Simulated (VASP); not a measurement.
Write the native input for VASP 6.6.1 that does the following.

```yaml
Task: electric field gradients
Functional: PBEsol
Potentials_or_basis: VASP PAW PBE potentials, release 64 (Pd_sv_GW)
Cutoff: 470 eV
k_mesh: 12 × 12 × 7
Occupations: fermi-dirac, width 0.05 eV
Spin: no spin polarisation
Dipole_correction: no
Further_INCAR_settings: ALGO = Normal; EDIFF = 1e-08; NBANDS = 25
```

The structure of Pd lies in POSCAR:

```
Pd
1.0
    2.7983685316      0.0000000000      0.0000000000
   -1.3991842658      2.4234582375      0.0000000000
    0.0000000000      0.0000000000      4.5333570212
Pd
2
Direct
    0.3666666667      0.6833333333      0.2750000000
    0.6333333333      0.3166666667      0.7250000000
```

This cell differs from its parent crystal: shortest bond scaled by 1.1.

One way to write it, as run:

INCAR

```
SYSTEM = Pd
PREC     = Accurate       ! precision mode
ENCUT    = 470            ! plane-wave cutoff, eV
EDIFF    = 1E-8           ! SCF threshold, eV
ISMEAR   = -1             ! smearing method
SIGMA    = 0.05           ! smearing width, eV
LREAL    = .FALSE.        ! projectors in reciprocal space
LASPH    = .TRUE.         ! aspherical terms in the spheres
NELM     = 120            ! most SCF steps
ALGO     = Normal         ! electronic algorithm
ISIF     = 2              ! what is computed and relaxed
LWAVE    = .FALSE.        ! write WAVECAR
LCHARG   = .FALSE.        ! write CHGCAR
GGA      = PS             ! functional
LEFG     = .TRUE.       
NBANDS   = 25             ! bands
GGA_COMPAT= .FALSE.
```

KPOINTS

```
Automatic mesh
0
G
  12 12 7
  0 0 0
```

Potentials or basis: VASP PAW PBE potentials, release 64 (Pd_sv_GW).

Launch:

```console
$ cat potpaw_PBE.64/Pd_sv_GW/POTCAR > POTCAR
$ mpirun -np 1 vasp_std > vasp.out
```

It gave:

```
Pressure                                : -6.1 GPa
Largest force                           : 2.013 eV/Å
Band gap on the k mesh                  : zero (bands 18 and 19 overlap by 0.68 eV)
Largest electric field gradient by atom : Pd +14.5 V/Å²
```

Caveat: the cell differs from its parent crystal (shortest bond scaled by 1.1); the stress differs along the axes, from -9 to -2 GPa; without QUAD_EFG the Cq values of the log hold for a quadrupole moment of 1 mb, not for the nuclei; the PAW data sets were made with another functional, which shifts forces and pressure a little.

Wall time 76 s on 1 thread of Intel(R) Xeon(R) 6975P-C (Granite Rapids), with other jobs on the host, peak memory 0.29 GiB.
